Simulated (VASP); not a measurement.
Set up this calculation in VASP 6.6.1, as the native input.

```yaml
Task: G0W0 quasiparticle levels
Functional: PBE
Potentials_or_basis: VASP PAW PBE potentials, release 64 (Tl_d_GW, Cl_GW)
Cutoff: 500 eV
k_mesh: 4 × 4 × 4
Occupations: gaussian, width 0.01 eV
Spin: no spin polarisation
Dipole_correction: no
GW_scheme: G0W0
GW_iterations: 1
Cutoff_of_the_response_function: 150
Frequency_points: 96
Empty_bands: 227
Further_INCAR_settings: ALGO = EVGW0; EDIFF = 1e-08; NBANDS = 238
```

TlCl:

```
Tl Cl
1.0
     3.79363    0.00000    0.00000
     0.00000    3.79363    0.00000
     0.00000    0.00000    3.79363
Tl Cl
1 1
Direct
  0.00000 0.00000 0.00000
  0.50000 0.50000 0.50000
```

The input as run:

POSCAR

```
TlCl
1.0
    3.7936346945      0.0000000000      0.0000000000
    0.0000000000      3.7936346945      0.0000000000
    0.0000000000      0.0000000000      3.7936346945
Tl Cl
1 1
Direct
    0.0000000000      0.0000000000      0.0000000000
    0.5000000000      0.5000000000      0.5000000000
```

INCAR.step1

```
SYSTEM = TlCl
PREC     = Accurate       ! precision mode
ENCUT    = 500            ! plane-wave cutoff, eV
EDIFF    = 1E-8           ! SCF threshold, eV
ISMEAR   = 0              ! smearing method
SIGMA    = 0.01           ! smearing width, eV
LREAL    = .FALSE.        ! projectors in reciprocal space
LASPH    = .TRUE.         ! aspherical terms in the spheres
NELM     = 60             ! most SCF steps
ALGO     = Normal         ! electronic algorithm
LWAVE    = .TRUE.         ! write WAVECAR
LCHARG   = .FALSE.        ! write CHGCAR
GGA      = PE             ! functional
```

INCAR.step2

```
SYSTEM = TlCl
PREC     = Accurate       ! precision mode
ENCUT    = 500            ! plane-wave cutoff, eV
EDIFF    = 1E-8           ! SCF threshold, eV
ISMEAR   = 0              ! smearing method
SIGMA    = 0.01           ! smearing width, eV
LREAL    = .FALSE.        ! projectors in reciprocal space
LASPH    = .TRUE.         ! aspherical terms in the spheres
NELM     = 1              ! most SCF steps
ALGO     = Exact          ! electronic algorithm
LWAVE    = .TRUE.         ! write WAVECAR
LCHARG   = .FALSE.        ! write CHGCAR
GGA      = PE             ! functional
NBANDS   = 238            ! bands
LOPTICS  = .TRUE.         ! frequency-dependent dielectric function
ISTART   = 1
```

INCAR.step3

```
SYSTEM = TlCl
PREC     = Accurate       ! precision mode
ENCUT    = 500            ! plane-wave cutoff, eV
EDIFF    = 1E-8           ! SCF threshold, eV
ISMEAR   = 0              ! smearing method
SIGMA    = 0.01           ! smearing width, eV
LREAL    = .FALSE.        ! projectors in reciprocal space
LASPH    = .TRUE.         ! aspherical terms in the spheres
ALGO     = EVGW0          ! electronic algorithm
LWAVE    = .FALSE.        ! write WAVECAR
LCHARG   = .FALSE.        ! write CHGCAR
GGA      = PE             ! functional
NELMGW   = 1            
NBANDS   = 238            ! bands
ENCUTGW  = 150.0          ! cutoff of the response function
NOMEGA   = 96             ! frequency points
PRECFOCK = Fast         
ISTART   = 1            
NBANDSGW = 19           
OMEGAMAX = 20
```

KPOINTS

```
Automatic mesh
0
G
  4 4 4
  0 0 0
```

Potentials or basis: VASP PAW PBE potentials, release 64 (Tl_d_GW, Cl_GW).

Command:

```bash
$ cat potpaw_PBE.64/Tl_d_GW/POTCAR potpaw_PBE.64/Cl_GW/POTCAR > POTCAR
$ cp INCAR.step1 INCAR
$ mpirun -np 1 vasp_std > vasp.out
$ cp INCAR.step2 INCAR
$ mpirun -np 1 vasp_std > vasp.out
$ cp INCAR.step3 INCAR
$ mpirun -np 1 vasp_std > vasp.out
```

Results of the run:

* Quasiparticle gap: 3.08 eV
* Least direct quasiparticle gap: 3.08 eV
* Band gap of the starting levels on the mesh: 1.99 eV
* Least direct gap of the starting levels on the mesh: 1.99 eV

Caveat: the k points lie up to 0.41 Å⁻¹ apart; bands, screening cutoff and mesh are small and nothing is extrapolated, so the quasiparticle values aren't converged; spin-orbit coupling is left out, which moves the levels of the heavy elements.

Run time: 19 min on 1 thread of Intel Xeon 8259CL, on a shared host, peak memory 0.74 GiB.
